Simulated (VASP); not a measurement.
Wanted: the native input for a VASP 6.6.1 run.

```yaml
Task: single point
Functional: r2SCAN
Potentials_or_basis: VASP PAW PBE potentials, release 64 (W_sv, C)
Cutoff: 520 eV
k_mesh: 18 × 18 × 18
Occupations: gaussian, width 0.15 eV
Spin: no spin polarisation
Dipole_correction: no
Further_INCAR_settings: ALGO = Normal; EDIFF = 1e-06; NBANDS = 16
```

The system is WC.

```xyz
2
Lattice="0.0000 2.1817 2.1817 2.1927 -0.0110 2.1927 2.1927 2.1927 -0.0110" Properties=species:S:1:pos:R:3 pbc="T T T"
W     0.0000    0.0000    0.0000
C     2.1927    2.1817    2.1817
```

This cell differs from its parent crystal: strain -0.0100 x Voigt [0, 0, 0, 1, 0, 0].

One way to write it, as run:

POSCAR

```
WC
1.0
    0.0000000000      2.1817205800      2.1817205800
    2.1926840000     -0.0109634200      2.1926840000
    2.1926840000      2.1926840000     -0.0109634200
W C
1 1
Direct
    0.0000000000      0.0000000000      0.0000000000
    0.5000000000      0.5000000000      0.5000000000
```

INCAR.step1

```
SYSTEM = WC
PREC = Accurate
ENCUT = 520
ISMEAR = 0
SIGMA = 0.15
LREAL = .False.
LASPH = .True.
NELM = 80
NBANDS = 16
GGA = PE
ALGO = Normal
EDIFF = 1E-4
LWAVE = .True.
LCHARG = .False.
```

INCAR.step2

```
SYSTEM = WC
PREC = Accurate
ENCUT = 520
EDIFF = 1E-6
ISMEAR = 0
SIGMA = 0.15
LREAL = .False.
LASPH = .True.
NELM = 80
ALGO = Normal
ISIF = 2
LWAVE = .False.
LCHARG = .False.
METAGGA = R2SCAN
LMIXTAU = .True.
NBANDS = 16
ISTART = 1
```

KPOINTS

```
Automatic mesh
0
Gamma
  18 18 18
  0 0 0
```

Potentials or basis: VASP PAW PBE potentials, release 64 (W_sv, C).

The run is started by

```sh
$ cat potpaw_PBE.64/W_sv/POTCAR potpaw_PBE.64/C/POTCAR > POTCAR
$ cp INCAR.step1 INCAR
$ mpirun -np 1 vasp_std > vasp.out
$ cp INCAR.step2 INCAR
$ mpirun -np 1 vasp_std > vasp.out
```

It gave:

The pressure is -3.6 GPa. The band gap on the k mesh is zero (bands 9 and 10 overlap by 3.27 eV).

Caveat: the cell differs from its parent crystal (strain -0.0100 x Voigt [0, 0, 0, 1, 0, 0]); the cell stands under tension; the PAW data sets were made with another functional, which shifts forces and pressure a little; spin-orbit coupling is left out, which moves the levels of the heavy elements.

Wall time 26 min on 1 thread of AMD EPYC 7R43 64-Core Processor (Zen 3), with other jobs on the host, peak memory 0.35 GiB.
